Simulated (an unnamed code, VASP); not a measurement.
# One calculation of ZrSn2S3, two programs

```xyz
6
Lattice="-3.2145 3.2145 7.0043 3.2145 -3.2145 7.0043 3.2145 3.2145 -7.0043" Properties=species:S:1:pos:R:3 pbc="T T T"
Zr    0.0000    0.0000    7.0043
Sn    0.0000    3.2145    3.5021
Sn    3.2145    0.0000    3.5021
S     0.0000    0.0000    2.6392
S     0.0000    0.0000   11.3693
S     0.0000    0.0000    0.0000
```

Alike in both runs: task relaxation of cell and atoms; functional PBE; k mesh 4 × 4 × 4; occupations gaussian, width 0.1 eV; no spin polarisation.

```csv
,VASP,unnamed code
version,VASP 6.6.1,unnamed code
potentials or method,"VASP PAW PBE potentials, release 64 (Zr_sv, Sn_d, S)","scalar-relativistic, plane waves, PAW"
plane-wave cutoff (eV),600,420
valence electrons in the cell,58,58
```

The unnamed code gave:

| Quantity | Value |
| --- | --- |
| gap on the k mesh at the Fermi level, each at its own relaxed structure (eV) | none |
| relaxed volume (Å³/atom) | 25.90 |
| relaxed length of the cell vector where the two differ most in proportion (Å) | 6.215 |

Question: What did VASP give for the same quantities?

Answer: gap on the k mesh at the Fermi level, each at its own relaxed structure (eV): none; relaxed volume (Å³/atom): 25.94; relaxed length of the cell vector where the two differ most in proportion (Å): 6.219.

A gap of «none» marks a metal or a gap that the smearing closes.

Noted on VASP's run: the volume moved by over 15 %.

How long it took:

- unnamed code: 99 s of wall time on 1 thread of an Intel Xeon Platinum 8375C (Ice Lake), started by `dft run input.yaml --threads 1 --pin off --max-ram 2560MiB --backend cpu --events-out ev --progress --plain --runs-dir out`.

Each run was timed once on a host shared with other jobs, which can slow it. The unnamed code's time covers its whole relaxation, of 14 steps. The unnamed code was a development build.
